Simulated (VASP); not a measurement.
Runs of VASP 6.6.1 on BaTiO3. The structure is that of space group Pm-3m (No. 221), or close to it. The cells are those of the table. 

| potentials or basis | cell | cutoff (eV) | gap on the mesh (eV) | pressure (GPa) |
| --- | --- | --- | --- | --- |
| VASP PAW PBE potentials, release 64 (Ba_sv, Ti_sv, O) | a = 3.970, b = 3.970, c = 3.890 Å, 5 atoms | 520 | 1.73 | 6.1 |
| VASP PAW PBE potentials, release 64 (Ba_sv, Ti_sv, O_h) | a = 4.089, b = 3.941, c = 3.941 Å, 5 atoms | 1340 | (b) | (a) |
| VASP PAW PBE potentials, release 64 (Ba_sv, Ti_sv, O) | a = 3.970, b = 3.970, c = 4.010 Å, 5 atoms | 520 | 1.71 | 0.2 |
| VASP PAW PBE potentials, release 64 (Ba_sv, Ti_sv, O) | a = 3.970, b = 3.970, c = 3.851 Å, 5 atoms | 520 | 1.73 | 8.3 |
| VASP PAW PBE potentials, release 64 (Ba_sv, Ti_sv, O) | a = 3.970, b = 3.970, c = 3.930 Å, 5 atoms | 520 | 1.74 | 3.9 |
| VASP PAW PBE potentials, release 64 (Ba_sv, Ti_sv, O) | a = 3.970, b = 3.970, c = 4.049 Å, 5 atoms | 520 | (c) | -1.4 |

Alike in all rows: task single point; level PBEsol; no spin polarisation; k mesh 8 × 8 × 8; smearing gaussian 0.02 eV.

Question: Estimate the missing entries.

Answer: (a) -0.5; (b) 1.64; (c) 1.67.

Caveats: the PAW data sets were made with another functional, which shifts forces and pressure a little; spin-orbit coupling is left out, which moves the levels of the heavy elements; the cell stands under pressure (at least some runs); the stress differs along the axes, from -5 to 2 GPa (at least some runs); the stress differs along the axes, from 6 to 14 GPa (at least some runs).

A k mesh can miss the band edges, and the runs leave out spin-orbit coupling on Ba.

Time and hardware: 6 timed runs behind this (PBEsol single point; inputs of 5 atoms) needed 50 s to 6.6 min of wall time each (median 55 s), on one MPI rank of Intel Xeon 6975P-C (Granite Rapids) or Intel Xeon Platinum 8559C (Emerald Rapids). Launch command: `mpirun -np 1 vasp_std > vasp.out`. The hosts were shared, so the times are rough.
